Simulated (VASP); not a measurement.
# MnS (Fm-3m) in VASP: notebook, part 2 of 2

VASP 6.6.1. The steps go on from the part before.

## 4. Elastic constants, LDA, collinear spin, ferromagnetic start

File INCAR:

```
SYSTEM = MnS
ALGO = Normal ; EDIFF = 1E-8
ENCUT = 600 ; IBRION = 6
ISIF = 3 ; ISMEAR = -1
ISPIN = 2 ; LASPH = .True.
LCHARG = .False. ; LMAXMIX = 4
LORBIT = 11 ; LREAL = .False.
LWAVE = .False. ; MAGMOM = 4 0
NELM = 150 ; NFREE = 2
NSW = 1 ; POTIM = 0.015
PREC = Accurate ; SIGMA = 0.05
```

File KPOINTS:

```
k-points
0
Gamma
  7 7 7
  0 0 0
```

File POSCAR:

```
MnS
1.0
    0.0000000000      2.6045000000      2.6045000000
    2.6045000000      0.0000000000      2.6045000000
    2.6045000000      2.6045000000      0.0000000000
Mn S
1 1
Direct
    0.0000000000      0.0000000000      0.0000000000
    0.5000000000      0.5000000000      0.5000000000
```

Potentials or basis: VASP PAW LDA potentials, release 64 (Mn_pv, S).

The run is started by

```sh
cat potpaw_LDA.64/Mn_pv/POTCAR potpaw_LDA.64/S/POTCAR > POTCAR
mpirun -np 1 vasp_std > vasp.out
```

OUTCAR:

```text
SYSTEM = MnS
   EDIFF = 1E-8
   ENCUT = 600
   IBRION = 6
   ISIF = 3
   ISMEAR = -1
   ISPIN = 2
   LASPH = .True.
   LORBIT = 11
   LREAL = .False.
   NELM = 150
   NFREE = 2
   NSW = 1
   POTIM = 0.015
   PREC = Accurate

 ion  position               nearest neighbor table
   1  0.000  0.000  0.000-   2 2.60   2 2.60   2 2.60   2 2.60   2 2.60   2 2.60
   2  0.500  0.500  0.500-   1 2.60   1 2.60   1 2.60   1 2.60   1 2.60   1 2.60

  LATTYP: Found a face centered cubic cell.
 ALAT       =     5.2090000000

  Lattice vectors:

 A1 = (   0.0000000000,   2.6045000000,   2.6045000000)
 A2 = (   2.6045000000,   0.0000000000,   2.6045000000)
 A3 = (   2.6045000000,   2.6045000000,   0.0000000000)

Analysis of symmetry for initial positions (statically):
=====================================================================
 Subroutine PRICEL returns:
 Original cell was already a primitive cell.

 Routine SETGRP: Setting up the symmetry group for a
 face centered cubic supercell.

[... 1308 lines left out ...]

   1 f  =    4.999678 THz    31.413905 2PiTHz  166.771314 cm-1    20.676998 meV
             X         Y         Z           dx          dy          dz
      0.000000  0.000000  0.000000    -0.609015    0.000000    0.000000
      2.604500  2.604500  2.604500     0.793158   -0.000000   -0.000000
[... 21 lines left out ...]
   6 f/i=    0.012128 THz     0.076202 2PiTHz    0.404546 cm-1     0.050157 meV
             X         Y         Z           dx          dy          dz
      0.000000  0.000000  0.000000    -0.589825    0.516135    0.121704
      2.604500  2.604500  2.604500    -0.452889    0.396307    0.093449

--------------------------------------------------------------------------------------------------------

 ELASTIC MODULI CONTR FROM IONIC RELAXATION (kBar)
 Direction    XX          YY          ZZ          XY          YZ          ZX
 --------------------------------------------------------------------------------
 XX           0.0000      0.0000      0.0000      0.0000      0.0000      0.0000
 YY           0.0000      0.0000      0.0000      0.0000      0.0000      0.0000
 ZZ           0.0000      0.0000      0.0000      0.0000      0.0000      0.0000
 XY           0.0000      0.0000      0.0000      0.0000      0.0000      0.0000
 YZ           0.0000      0.0000      0.0000      0.0000      0.0000      0.0000
 ZX           0.0000      0.0000      0.0000      0.0000      0.0000      0.0000
 --------------------------------------------------------------------------------

 TOTAL ELASTIC MODULI (kBar)
 Direction    XX          YY          ZZ          XY          YZ          ZX
 --------------------------------------------------------------------------------
 XX         715.2217    345.8309    345.8309     -0.0000      0.0000     -0.0000
 YY         345.8309    715.2217    345.8309      0.0000      0.0000     -0.0000
 ZZ         345.8309    345.8309    715.2217      0.0000      0.0000      0.0000
 XY          -0.0000      0.0000      0.0000    386.8760     -0.0000     -0.0000
 YZ           0.0000      0.0000      0.0000     -0.0000    386.8760      0.0000
 ZX          -0.0000     -0.0000      0.0000     -0.0000      0.0000    386.8760
 --------------------------------------------------------------------------------

 total charge

# of ion       s       p       d       tot
------------------------------------------
    1        0.222   6.163   4.961  11.346
    2        1.329   2.359   0.000   3.688
--------------------------------------------------
tot          1.551   8.522   4.961  15.034

 magnetization (x)

# of ion       s       p       d       tot
------------------------------------------
    1        0.046   0.033   4.009   4.089
    2        0.025   0.077   0.000   0.102
--------------------------------------------------
tot          0.071   0.110   4.009   4.190
```

OSZICAR:

```text
N       E                     dE             d eps       ncg     rms          rms(c)
DAV:   1     0.148709595015E+03    0.14871E+03   -0.11358E+04  1208   0.145E+03
DAV:   2    -0.916811164378E+01   -0.15788E+03   -0.15177E+03  1312   0.355E+02
DAV:   3    -0.161262099250E+02   -0.69581E+01   -0.68780E+01  1445   0.813E+01
[... 232 lines left out ...]
DAV:   5    -0.149875550147E+02   -0.65911E-05   -0.42002E-05  2645   0.488E-02    0.131E-02
DAV:   6    -0.149875536551E+02    0.13596E-05   -0.21157E-06  3131   0.123E-02    0.609E-03
DAV:   7    -0.149875534566E+02    0.19849E-06   -0.14582E-06  2955   0.934E-03    0.138E-03
DAV:   8    -0.149875534697E+02   -0.13183E-07   -0.15533E-07  2736   0.304E-03    0.206E-03
DAV:   9    -0.149875534711E+02   -0.13297E-08   -0.31748E-09  1620   0.619E-04
  17 F= -.14987553E+02 E0= -.14983252E+02  d E =-.860294E-02  mag=     4.5403
```

stdout:

```text
POSCAR found type information on POSCAR MnS
 POSCAR found :  2 types and       2 ions
 scaLAPACK will be used
 LDA part: xc-table for (Slater(with rela. corr.)+CA(PZ))
 , standard interpolation
 POSCAR, INCAR and KPOINTS ok, starting setup
 FFT: planning ... GRIDC
 FFT: planning ... GRID_SOFT
 FFT: planning ... GRID
 WAVECAR not read
 entering main loop
 Found     2 degrees of freedom:
 Adding 6 more for cell shape distortion
 Finite differences POTIM= 0.01500 DOF=   8
 bond charge predicted
 Finite differences progress:
 bond charge predicted
 Finite differences progress:
 bond charge predicted
 Finite differences progress:
 bond charge predicted
 Finite differences progress:
 bond charge predicted
 Finite differences progress:
 bond charge predicted
 Finite differences progress:
 bond charge predicted
 Finite differences progress:
 bond charge predicted
 Finite differences progress:
 bond charge predicted
 Finite differences progress:
 bond charge predicted
 Finite differences progress:
 bond charge predicted
 Finite differences progress:
 bond charge predicted
 Finite differences progress:
 bond charge predicted
 Finite differences progress:
 bond charge predicted
 Finite differences progress:
 bond charge predicted
 Finite differences progress:
 bond charge predicted
 Finite differences progress:
```

Wall time 9.5 min (1 thread of Intel Xeon 6975P-C (Granite Rapids), shared host); peak memory 0.31 GiB.

What came out:

| Quantity | Value |
| --- | --- |
| Net moment | 4.54 μB per cell |
| Site moments | Mn +4.09; S +0.10 μB |
| Valence electrons inside the program's atomic spheres | Mn 11.35; S 3.69 |
| Elastic constants C11, C12, C44 | 60, 23, 39 GPa |
| Voigt bulk modulus | 35 GPa |
| Highest phonon frequency at Γ, LO-TO splitting left out | 167 cm⁻¹ |

Phonon frequencies in cm⁻¹ (negative: imaginary):
```
              q point        frequencies
(0.000, 0.000, 0.000)  0 0 0 167 167 167
```

Elastic tensor in Voigt notation (GPa, in the Cartesian axes of the cell as first typed):
```
60 23 23  0  0  0
23 60 23  0  0  0
23 23 60  0  0  0
 0  0  0 39  0  0
 0  0  0  0 39  0
 0  0  0  0  0 39
```

Clamped-ion elastic tensor (GPa):
```
60 23 23  0  0  0
23 60 23  0  0  0
23 23 60  0  0  0
 0  0  0 39  0  0
 0  0  0  0 39  0
 0  0  0  0  0 39
```

Pressure term: the cell is under a tension of 12.0 GPa (a pressure of −12.0 GPa), the mean of the first three numbers on OUTCAR's first "in kB" line. By convention, VASP's IBRION = 6 tables give the curvature of the energy in logarithmic strain, while the moduli and stability follow from the slopes of stress against strain. In a stressed cell the two differ by the pressure in the nine constants of the upper-left block (C11, C12, …, C33). So 12.0 GPa was taken from those nine, and the others, such as C44, are unchanged. That makes C11 60 GPa in place of 72, and the Voigt bulk modulus 35 GPa in place of 47. The table in the OUTCAR excerpt is as VASP printed it.

Caveat: the cell is under stress, which shifts elastic constants; a cell with one magnetic atom can't hold antiferromagnetic order, which such compounds often take.

## 5. Relaxation of cell and atoms, LDA+U, collinear spin, ferromagnetic start

File INCAR:

```
SYSTEM = MnS
PREC     = Accurate       ! precision mode
ENCUT    = 680            ! plane-wave cutoff, eV
EDIFF    = 1E-7           ! SCF threshold, eV
ISMEAR   = -1             ! smearing method
SIGMA    = 0.05           ! smearing width, eV
LREAL    = .False.        ! projectors in reciprocal space
LASPH    = .True.         ! aspherical terms in the spheres
NELM     = 200            ! most SCF steps
ALGO     = Normal         ! electronic algorithm
ISIF     = 3              ! what is computed and relaxed
LWAVE    = .False.        ! write WAVECAR
LCHARG   = .False.        ! write CHGCAR
ISPIN    = 2              ! spin polarisation
MAGMOM   = 4 0            ! initial moments
LORBIT   = 11             ! projections on sites
LMAXMIX  = 4              ! l up to which the mixer works
LDAU     = .True.         ! DFT+U
LDAUTYPE = 2            
LDAUL    = 2 -1           ! shell
LDAUU    = 5 0            ! U, eV
LDAUJ    = 0 0          
LDAUPRINT= 1            
GGA      = CA             ! functional
IBRION   = 2              ! ionic algorithm
NSW      = 60             ! ionic steps
EDIFFG   = -0.01          ! ionic threshold
GGA_COMPAT= .False.      
NELMIN   = 4
```

File KPOINTS:

```
Automatic mesh
0
Gamma
  9 9 9
  0 0 0
```

POSCAR is that of step 4.

Potentials or basis: VASP PAW LDA potentials, release 64 (Mn_sv, S).

The run is started by

```sh
cat potpaw_LDA.64/Mn_sv/POTCAR potpaw_LDA.64/S/POTCAR > POTCAR
mpirun -np 1 vasp_std > vasp.out
```

It took 72 s on 1 thread of Intel Xeon 6975P-C (Granite Rapids), shared host; peak memory 0.19 GiB.

Results (log left out):

| Property | Result |
| --- | --- |
| Free energy | -13.2509 eV |
| Relaxed volume | 17.14 Å³/atom |
| Relaxed cell | a = 3.646 Å, b = 3.646 Å, c = 3.646 Å, α = 60.00°, β = 60.00°, γ = 60.00° |
| Space group after relaxing (to 0.1 Å) | Fm-3m (No. 225) |
| Energy gained by relaxing | 4.6 meV/atom |
| Ionic steps | 3 |
| Pressure after relaxing | 0.0 GPa |
| Band gap on the k mesh | 0.28 eV (least direct gap 2.45 eV) |
| Net moment | 5.00 μB per cell |
| Site moments | Mn +4.45; S +0.10 μB |
| Valence electrons inside the program's atomic spheres | Mn 12.87; S 3.78 |

The path:
```tsv
step	energy change (eV)	largest force (eV/Å)	pressure (GPa)	volume (Å³)
1	0.0000	0.0000	-2.72	35.33
2	-0.0073	0.0000	1.30	33.82
3	-0.0091	0.0000	0.00	34.28
```

Final structure:
```xyz
2
Lattice="0.0000 2.5784 2.5784 2.5784 0.0000 2.5784 2.5784 2.5784 0.0000" Properties=species:S:1:pos:R:3 pbc="T T T"
Mn    0.0000    0.0000    0.0000
S     2.5784    2.5784    2.5784
```

Levels at points of the mesh, in eV from the valence-band top:
Spin up:
```tsv
k point	band 11	band 12	band 13	band 14	band 15	band 16
(0.00, 0.00, 0.00)	-1.48	-1.48	-1.48	2.16	8.53	8.53
```
Spin down:
| k point | band 6 | band 7 | band 8 | band 9 | band 10 | band 11 |
| --- | --- | --- | --- | --- | --- | --- |
| (0.00, 0.00, 0.00) | -1.20 | -1.20 | -1.20 | 1.86 | 1.86 | 1.86 |

Eigenvalues of the final occupation matrices:
```
    site  spin  trace               eigenvalues
site 1 d     1   4.58  0.91 0.91 0.91 0.93 0.93
site 1 d     2   0.16  0.01 0.01 0.01 0.06 0.06
```

Caveat: an odd mesh through Γ misses points on the zone boundary, where band edges can lie; a cell with one magnetic atom can't hold antiferromagnetic order, which such compounds often take.

## 6. Summary

| task | level | potentials or basis | U | cell | k mesh | cutoff (eV) | smearing | ions in elastic constants | gap on the mesh (eV) | pressure (GPa) | moment (μB) |
| --- | --- | --- | --- | --- | --- | --- | --- | --- | --- | --- | --- |
| single point | PBE+U | VASP PAW PBE potentials, release 64 (Mn_sv, S) | Mn d U = 6.2 eV | as given | 9 × 9 × 9 | 680 | fermi-dirac 0.05 eV | - | 1.17 | 5.1 | 5.00 |
| single point | r2SCAN+rVV10+U | VASP PAW PBE potentials, release 64 (Mn_pv, S) | Mn d U = 1.0 eV | as given | 9 × 9 × 9 | 520 | tetrahedron | - | 0.31 | 0.7 | 5.00 |
| elastic constants | LDA | VASP PAW LDA potentials, release 64 (Mn_pv, S) | - | as given | 7 × 7 × 7 | 600 | fermi-dirac 0.05 eV | relaxed | - | - | 4.54 |
| relaxation of cell and atoms | LDA+U | VASP PAW LDA potentials, release 64 (Mn_sv, S) | Mn d U = 5.0 eV | relaxed | 9 × 9 × 9 | 680 | fermi-dirac 0.05 eV | - | 0.28 | 0.0 | 5.00 |

Alike in all rows: spin collinear, ferromagnetic start.

Caveats: a cell with one magnetic atom can't hold antiferromagnetic order, which such compounds often take; an odd mesh through Γ misses points on the zone boundary, where band edges can lie (at least some runs); the cell stands under pressure (at least some runs); the PAW data sets were made with another functional, which shifts forces and pressure a little (at least some runs); the cell is under stress, which shifts elastic constants (at least some runs).

Total energies depend on the potentials used, so only differences within one code and one set of settings carry meaning.
